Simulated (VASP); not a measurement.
# Si2Bi2Se (P4/mmm) in VASP: relaxation of cell and atoms with PBE

Aim: the relaxation of cell and atoms of Si2Bi2Se with PBE.

Everything below comes from runs of VASP 6.6.1. Logs are shortened: lines on timing, memory, paths and dates and some standing lists are left out, and cuts for length are marked.

**1. The cell of the first run**

Symmetry: P4/mmm, No. 123, tetragonal system. The conventional cell has a = 4.203 Å, b = 4.203 Å, c = 7.463 Å, α = 90.00°, β = 90.00°, γ = 90.00°. Si (site symmetry 4/mmm) has 4 Si at 2.97 Å and 8 Bi at 3.54 Å and 2 Se at 3.73 Å within 3.9 Å. Si (site symmetry 4/mmm) has 2 Bi at 1.93 Å within 2.6 Å. Within 2.6 Å of Bi (site symmetry 4mm) lie 1 Si at 1.93 Å. Within 4.8 Å of Se (site symmetry 4/mmm) lie 8 Bi at 3.48 Å and 10 Si at 3.73 to 4.77 Å and 4 Se at 4.20 Å.

The cell was generated, and may not be a known phase.

**2. Relaxation of cell and atoms, PBE**

Contents of INCAR:

```
SYSTEM = Si2Bi2Se
  PREC = Accurate
  ENCUT = 500
  EDIFF = 1E-7
  ISMEAR = 0
  SIGMA = 0.15
  LREAL = .False.
  LASPH = .True.
  NELM = 120
  ALGO = Normal
  ISIF = 3
  LWAVE = .False.
  LCHARG = .False.
  GGA = PE
  IBRION = 2
  NSW = 36
  EDIFFG = -0.08
  GGA_COMPAT = .False.
  NELMIN = 4
```

Contents of KPOINTS:

```
regular mesh
0
Gamma
  3 3 2
  0 0 0
```

Contents of POSCAR:

```
Si2Bi2Se
1.0
    4.2031941100      0.0000000000      0.0000000000
    0.0000000000      4.2031941100      0.0000000000
    0.0000000000      0.0000000000      7.4634896600
Si Bi Se
2 2 1
Direct
    0.0000000000      0.0000000000      0.0000000000
    0.5000000000      0.5000000000      0.0000000000
    0.5000000000      0.5000000000      0.7418608200
    0.5000000000      0.5000000000      0.2581391800
    0.0000000000      0.0000000000      0.5000000000
```

Potentials or basis: VASP PAW PBE potentials, release 64 (Si, Bi_d, Se).

Run with:

```
$ cat potpaw_PBE.64/Si/POTCAR potpaw_PBE.64/Bi_d/POTCAR potpaw_PBE.64/Se/POTCAR > POTCAR
$ mpirun -np 1 vasp_std > vasp.out
```

OUTCAR:

```text
SYSTEM = Si2Bi2Se
   PREC = Accurate
   ENCUT = 500
   EDIFF = 1E-7
   ISMEAR = 0
   LREAL = .False.
   LASPH = .True.
   NELM = 120
   ISIF = 3
   GGA = PE
   IBRION = 2
   NSW = 36
   EDIFFG = -0.08
   NELMIN = 4

 ion  position               nearest neighbor table
   1  0.000  0.000  0.000-   2 2.97   2 2.97   2 2.97   2 2.97
   2  0.500  0.500  0.000-   3 1.93   4 1.93   1 2.97   1 2.97   1 2.97   1 2.97
   3  0.500  0.500  0.742-   2 1.93   4 3.61   4 3.85
   4  0.500  0.500  0.258-   2 1.93   3 3.61   3 3.85
   5  0.000  0.000  0.500-

  LATTYP: Found a simple tetragonal cell.
 ALAT       =     4.2031941100
 C/A-ratio  =     1.7756709456

  Lattice vectors:

 A1 = (   4.2031941100,   0.0000000000,   0.0000000000)
 A2 = (   0.0000000000,   4.2031941100,   0.0000000000)
 A3 = (   0.0000000000,   0.0000000000,   7.4634896600)

Analysis of symmetry for initial positions (statically):
=====================================================================
 Subroutine PRICEL returns:
 Original cell was already a primitive cell.

 Routine SETGRP: Setting up the symmetry group for a
 simple tetragonal supercell.

 Subroutine GETGRP returns: Found 16 space group operations
 (whereof 16 operations were pure point group operations)
 out of a pool of 16 trial point group operations.

The static configuration has the point symmetry D_4h.

Analysis of symmetry for dynamics (positions and initial velocities):
=====================================================================
 Subroutine PRICEL returns:
 Original cell was already a primitive cell.

 Routine SETGRP: Setting up the symmetry group for a
 simple tetragonal supercell.

 Subroutine GETGRP returns: Found 16 space group operations
 (whereof 16 operations were pure point group operations)
 out of a pool of 16 trial point group operations.

The dynamic configuration has the point symmetry D_4h.

 Subroutine INISYM returns: Found 16 space group operations
 (whereof 16 operations are pure point group operations),
 and found     1 'primitive' translations

----------------------------------------------------------------------------------------

                                     Primitive cell

  volume of cell :     131.8563

  direct lattice vectors                    reciprocal lattice vectors
     4.203194110  0.000000000  0.000000000     0.237914304  0.000000000  0.000000000
     0.000000000  4.203194110  0.000000000     0.000000000  0.237914304  0.000000000
[... 65 lines left out ...]
   ICHARG =      2    charge: 1-file 2-atom 10-const
   ISPIN  =      1    spin polarized calculation?
   LNONCOLLINEAR =      F non collinear calculations
   LSORBIT =      F    spin-orbit coupling
   LASPH  =      T    aspherical Exc in radial PAW
   ENCUT  =  500.0 eV  36.75 Ry    6.06 a.u.   7.66  7.66 13.61*2*pi/ulx,y,z
   NELM   =    120;   NELMIN=  4; NELMDL= -5     # of ELM steps
   EDIFF  = 0.1E-06   stopping-criterion for ELM
   LREAL  =      F    real-space projection
   EDIFFG = -.8E-01   stopping-criterion for IOM
   NSW    =     36    number of steps for IOM
   IBRION =      2    ionic relax: 0-MD 1-quasi-New 2-CG
   NFREE  =      1    steps in history (QN), initial steepest desc. (CG)
   ISIF   =      3    stress and relaxation
   ISYM   =      2    0-nonsym 1-usesym 2-fastsym
   POTIM  = 0.5000    time-step for ionic-motion
   TEBEG  =    0.0;   TEEND  =   0.0 temperature during run
   PSTRESS=    0.0 pullay stress
   NELECT =      44.0000    total number of electrons
   NUPDOWN=      -1.0000    fix difference up-down
   EMIN   =  10.00;   EMAX   =-10.00  energy-range for DOS
   EFERMI =   0.00;   METHOD = LEGACY
   ISMEAR =     0;   SIGMA  =   0.15  broadening in eV -4-tet -1-fermi 0-gaus
   EFERMI_NEDOS =   21; number of points for ismear=-14 and -15
   IALGO  =     38    algorithm
   IMIX   =      4    mixing-type and parameters
     AMIX     =   0.40;   BMIX     =  1.00
     AMIX_MAG =   1.60;   BMIX_MAG =  1.00
  volume/ion in A,a.u.               =      26.37       177.96
  Fermi-wavevector in a.u.,A,eV,Ry     =   1.135513  2.145808 17.543213  1.289390
  Thomas-Fermi vector in A             =   2.272218
   LORBIT       =      0    0 simple, 1 ext, 2 COOP (PROOUT), +10 PAW based schemes
   GGA     = PE    functional components
   LHFCALC =     F    Hartree Fock is set to
   AEXX    =    0.0000 exact exchange contribution
   IVDW    =     0    specifies the selected vdW correction
   LEPSILON=     F    determine dielectric tensor
   LRPA    =     F    only Hartree local field effects (RPA)
 conjugate gradient relaxation of ions
 non-spin polarized calculation
 Gauss-broadening in eV      SIGMA  =   0.15
  energy-cutoff  :      500.00
  volume of cell :      131.86
 maximum number of plane-waves:      3395
 NGX is ok and might be reduce to    30

--------------------------------------- Ionic step        1  -------------------------------------------

 number of electron      43.9999991 magnetization

 Free energy of the ion-electron system (eV)
  ---------------------------------------------------
  ext. energy  EPLUGINS =         0.00000000
  ---------------------------------------------------
  free energy    TOTEN  =        -9.82477571 eV

  energy without entropy =       -9.79012311  energy(sigma->0) =       -9.80744941

------------------------ aborting loop because EDIFF is reached ----------------------------------------

  FORCE on cell =-STRESS in cart. coord.  units (eV):
  Direction    XX          YY          ZZ          XY          YZ          ZX
  --------------------------------------------------------------------------------------
  -------------------------------------------------------------------------------------
  Total       -4.0309826     -4.0309826     77.6500371      0.0000000      0.0000000      0.0000000
  in kB      -48.9802142    -48.9802142    943.5206741      0.0000000      0.0000000      0.0000000
  external PRESSURE =     281.8534152 kB  Pullay stress =       0.0000000 kB
[... 282 lines left out ...]
     25       5.9158      0.00000
     26       6.0518      0.00000

[... ionic steps 4 to 11 ...]

--------------------------------------- Ionic step       12  -------------------------------------------

 number of electron      43.9999994 magnetization

------------------------ aborting loop because EDIFF is reached ----------------------------------------
[... 254 lines left out ...]
--------------------------------------- Ionic step       14  -------------------------------------------

 number of electron      43.9999999 magnetization

 Free energy of the ion-electron system (eV)
  ---------------------------------------------------
  ext. energy  EPLUGINS =         0.00000000
  ---------------------------------------------------
  free energy    TOTEN  =       -20.53978709 eV

  energy without entropy =      -20.49806192  energy(sigma->0) =      -20.51892451

 E-fermi :   6.7178     XC(G=0): -10.0489

 val. band max:        6.7116235456   @ k =   0.3333   0.3333   0.0000
 cond. band min:       6.9792843083   @ k =   0.3333   0.0000   0.5000
 fundamental gap:      0.2676607626
 Fermi energy:         6.7177974731
[... 204 lines left out ...]
  FREE ENERGIE OF THE ION-ELECTRON SYSTEM (eV)
  ---------------------------------------------------
  free  energy   TOTEN  =       -20.5397870888 eV

  energy  without entropy=      -20.4980619224  energy(sigma->0) =      -20.51892451

 reached required accuracy - stopping structural energy minimisation
```

OSZICAR:

```text
N       E                     dE             d eps       ncg     rms          rms(c)
DAV:   1     0.413963891519E+03    0.41396E+03   -0.21109E+04   312   0.171E+03
DAV:   2     0.309243141997E+02   -0.38304E+03   -0.37756E+03   328   0.433E+02
DAV:   3    -0.903505990863E+01   -0.39959E+02   -0.38647E+02   398   0.153E+02
[... 186 lines left out ...]
DAV:   6    -0.205397849091E+02   -0.33371E-04   -0.13574E-04   388   0.890E-02    0.172E-02
DAV:   7    -0.205397882686E+02   -0.33596E-05   -0.16909E-05   410   0.288E-02    0.442E-03
DAV:   8    -0.205397873235E+02    0.94511E-06   -0.20210E-06   352   0.110E-02    0.157E-03
DAV:   9    -0.205397871638E+02    0.15976E-06   -0.19890E-07   220   0.301E-03    0.752E-04
DAV:  10    -0.205397870888E+02    0.74974E-07   -0.38011E-08   156   0.155E-03
  14 F= -.20539787E+02 E0= -.20518925E+02  d E =-.209766E+00
```

It took 4.9 min on 1 thread of Intel Xeon 8481C, shared host; peak memory 0.24 GiB.

What came out:

| Property | Result |
| --- | --- |
| Free energy | -20.5398 eV |
| Relaxed volume | 24.80 Å³/atom |
| Relaxed cell | a = 3.699 Å, b = 3.699 Å, c = 9.065 Å, α = 90.00°, β = 90.00°, γ = 90.00° |
| Space group after relaxing (to 0.1 Å) | P4/mmm (No. 123) |
| Energy gained by relaxing | 2143.0 meV/atom |
| Ionic steps | 14 |
| Pressure after relaxing | 0.0 GPa |
| Largest force after relaxing | 0.007 eV/Å |
| Band gap on the k mesh | zero (bands 22 and 23 overlap by 2.62 eV) |

Forces in eV/Å, atoms in the order of the input:
```
Si   0.000  0.000  0.000
Si   0.000  0.000  0.000
Bi   0.000  0.000 -0.007
Bi   0.000  0.000  0.007
Se   0.000  0.000  0.000
```

Step by step:
| step | energy change (eV) | largest force (eV/Å) | pressure (GPa) | volume (Å³) |
| --- | --- | --- | --- | --- |
| 1 | 0.0000 | 20.8002 | 28.19 | 131.86 |
| 2 | -7.6271 | 1.3227 | -5.64 | 213.05 |
| 3 | -7.9274 | 0.7934 | -5.40 | 207.78 |
| 4 | -8.0462 | 0.4543 | -5.37 | 204.51 |
| 5 | -8.2184 | 0.0587 | -5.63 | 195.69 |
| 6 | -8.9897 | 0.6965 | -7.28 | 164.86 |
| 7 | -9.2965 | 0.4766 | -4.85 | 148.63 |
| 8 | -9.3105 | 0.8819 | -6.59 | 154.92 |
| 9 | -9.3385 | 0.8166 | -6.16 | 152.53 |
| 10 | -10.4080 | 1.2590 | -2.58 | 132.75 |
| 11 | -10.5041 | 1.4483 | -0.12 | 126.89 |
| 12 | -10.5052 | 1.4795 | 0.29 | 126.07 |
| 13 | -10.6525 | 0.7864 | -0.04 | 125.15 |
| 14 | -10.7150 | 0.0072 | -0.01 | 124.02 |

Final structure:
```
Si Bi Se
1.0
     3.69887    0.00000    0.00000
     0.00000    3.69887    0.00000
     0.00000    0.00000    9.06463
Si Bi Se
2 2 1
Direct
  0.00000 0.00000 0.00000
  0.50000 0.50000 0.00000
  0.50000 0.50000 0.69198
  0.50000 0.50000 0.30802
  0.00000 0.00000 0.50000
```

Caveat: the k points lie up to 0.57 Å⁻¹ apart in the final cell, too coarse for converged energies and pressures of a metal; a cell axis changed by over 15 % at a fixed basis, so the end point is rough; spin-orbit coupling is left out, which moves the levels of the heavy elements.

The gap in the log of VASP goes by the Fermi energy; the results here count the filled bands.